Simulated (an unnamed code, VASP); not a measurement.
## One calculation of Cs, two programs

The input INCAR:

```
ALGO = Fast
EDIFF = 1E-6
ENCUT = 520
GGA = PE
ISIF = 2
ISMEAR = 0
LASPH = True
LCHARG = True
LELF = True
LREAL = False
LVHAR = True
LWAVE = False
NBANDS = 16
NELM = 60
PREC = Accurate
SIGMA = 0.05
```

Contents of KPOINTS:

```
k-points
0
Gamma
  9 9 4
```

The input POSCAR:

```
Cs
1.0
    5.5663060538      0.0000000000      0.0000000000
   -2.7831530269      4.8205624479      0.0000000000
    0.0000000000      0.0000000000      9.2584789600
Cs
2
Direct
    0.3333333300      0.6666666700      0.2500000000
    0.6666666700      0.3333333300      0.7500000000
```

Input for the unnamed code:

```yaml
crystal:
  lattice:
    - [5.5663060538, 0.0, 0.0]
    - [-2.7831530269, 4.8205624479, 0.0]
    - [0.0, 0.0, 9.25847896]
  atoms:
    - { symbol: Cs, position: [0.33333333, 0.66666667, 0.25] }
    - { symbol: Cs, position: [0.66666667, 0.33333333, 0.75] }
basis:
  ecutwfc: 420
  fft_grid_basis: typed
kpoints:
  mp_grid: { grid: [9, 9, 4] }
hamiltonian:
  xc: pbe
scf:
  occupations: { method: gaussian, width: 0.05 }
output:
  forces: true
  stress: true
  eigenvalues: true
  bader: true
  write_density: true
  volumetric_format: npy
  elf: true
```

Alike in both runs: task single point; functional PBE; k mesh 9 × 9 × 4; occupations gaussian, width 0.05 eV; no spin polarisation.

|  | VASP | unnamed code |
| --- | --- | --- |
| version | VASP 6.6.1 | unnamed code |
| potentials or method | VASP PAW PBE potentials, release 64 (Cs_sv) | scalar-relativistic, plane waves, PAW |
| plane-wave cutoff (eV) | 520 | 420 |
| valence electrons in the cell | 18 | 18 |

|  | VASP | unnamed code | unnamed code less VASP |
| --- | --- | --- | --- |
| gap on the k mesh at the Fermi level (eV) | none | none | - |
| pressure (GPa) | -0.1 | -0.1 | +0.01 |

A gap of «none» marks a metal or a gap that the smearing closes.

Neither program's run includes spin-orbit coupling.

Cost of the runs:

|  | unnamed code | VASP |
| --- | --- | --- |
| wall time | 11 s | not given |
| run on | 1 thread | 1 core |
| processor | Arm Neoverse V2 | Intel Xeon Platinum 8488C (Sapphire Rapids) |
| launch command | `dft run input.yaml --threads 1 --pin off --max-ram 2560MiB --backend cpu --events-out ev --progress --plain --runs-dir out` | `mpirun -np 1 vasp_std > vasp.out` |

Each time is that of a single run on a shared host, so it is rough. A time includes anything else that the run computed. The unnamed code was a development build. These times show the scale of the cost.
